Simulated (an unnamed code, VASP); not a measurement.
## HPbNO4: VASP beside the unnamed code

The input INCAR:

```
SYSTEM = HPbNO4
PREC     = Accurate       ! precision mode
ENCUT    = 520            ! plane-wave cutoff, eV
EDIFF    = 1E-7           ! SCF threshold, eV
ISMEAR   = -1             ! smearing method
SIGMA    = 0.05           ! smearing width, eV
LREAL    = .False.        ! projectors in reciprocal space
LASPH    = .True.         ! aspherical terms in the spheres
NELM     = 60             ! most SCF steps
ALGO     = Normal         ! electronic algorithm
ISIF     = 2              ! what is computed and relaxed
LWAVE    = .False.        ! write WAVECAR
LCHARG   = .True.         ! write CHGCAR
GGA      = PE             ! functional
LELF     = .True.         ! ELF
LVHAR    = .True.       
NBANDS   = 31             ! bands
```

File KPOINTS:

```
regular mesh
0
Gamma
  5 4 4
  0 0 0
```

POSCAR

```
HPbNO4
1.0
    3.7753640464      0.1409036659      0.0882803001
   -0.2480312027      5.4141528311      0.1613476280
   -0.4721311168     -1.8878583487      5.6034774384
H Pb N O
1 1 1 4
Direct
    0.1091300000      0.6571800000      0.5446300000
    0.6102900000      0.5212700000      0.1510000000
    0.9158000000      0.9626300000      0.9586700000
    0.0138400000      0.1363900000      0.8808400000
    0.7239800000      0.0105700000      0.1285800000
    0.0038900000      0.7373200000      0.8704300000
    0.1192700000      0.5932400000      0.3765100000
```

File input.yaml:

```yaml
crystal:
  lattice:
    - [3.7753640464, 0.1409036659, 0.0882803001]
    - [-0.2480312027, 5.4141528311, 0.161347628]
    - [-0.4721311168, -1.8878583487, 5.6034774384]
  atoms:
    - { symbol: H, position: [0.10913, 0.65718, 0.54463] }
    - { symbol: Pb, position: [0.61029, 0.52127, 0.151] }
    - { symbol: "N", position: [0.9158, 0.96263, 0.95867] }
    - { symbol: O, position: [0.01384, 0.13639, 0.88084] }
    - { symbol: O, position: [0.72398, 0.01057, 0.12858] }
    - { symbol: O, position: [0.00389, 0.73732, 0.87043] }
    - { symbol: O, position: [0.11927, 0.59324, 0.37651] }
kpoints:
  mp_grid: { grid: [5, 4, 4] }
scf:
  occupations: { method: fermi_dirac, width: 0.05 }
hamiltonian:
  xc: pbe
  pseudopotentials: { kind: all_electron, lapw: { basis_error: 0.003 } }
output:
  forces: true
  stress: true
  eigenvalues: true
```

Change from the starting cell: volume scaled by 0.94.

Alike in both runs: task single point; functional PBE; k mesh 5 × 4 × 4; occupations fermi-dirac, width 0.05 eV; no spin polarisation.

|  | VASP | unnamed code |
| --- | --- | --- |
| version | VASP 6.6.1 | unnamed code |
| potentials or method | VASP PAW PBE potentials, release 64 (H, Pb_d, N, O), cutoff 520 eV | all-electron LAPW, scalar-relativistic |

```tsv
	VASP	unnamed code	unnamed code less VASP
gap on the k mesh at the Fermi level (eV)	3.17	3.20	+0.033
least direct gap on the mesh (eV)	3.24	3.27	+0.036
pressure (GPa)	6.0	5.3	-0.77
traceless stress, the component that is largest in VASP (GPa)	-3.00	-2.37	+0.633
rms of the force components (eV/Å)	0.885	0.684	-0.2011
```

Atom by atom the forces differ by 0.205 eV/Å (rms over components). The unnamed code ran all-electron here, and VASP with PAW potentials.

Neither program's run includes spin-orbit coupling. Noted on VASP's run: the standard files for N, O and F lose accuracy on very short bonds.

Time and hardware:

|  | VASP | unnamed code |
| --- | --- | --- |
| wall time | not given | 57 s |
| run on | 1 core | 8 threads |
| processor | virtual AMD Turin | Intel Xeon Platinum 8488C (Sapphire Rapids) |
| launch command | `mpirun -np 1 vasp_std > vasp.out` | `dft run input.yaml --threads 8 --pin off --max-ram 24576MiB --backend cpu --events-out ev --progress --plain --runs-dir out` |

Each time is that of a single run on a shared host, so it is rough. A run may also have computed things that aren't shown. The unnamed code was a development build.
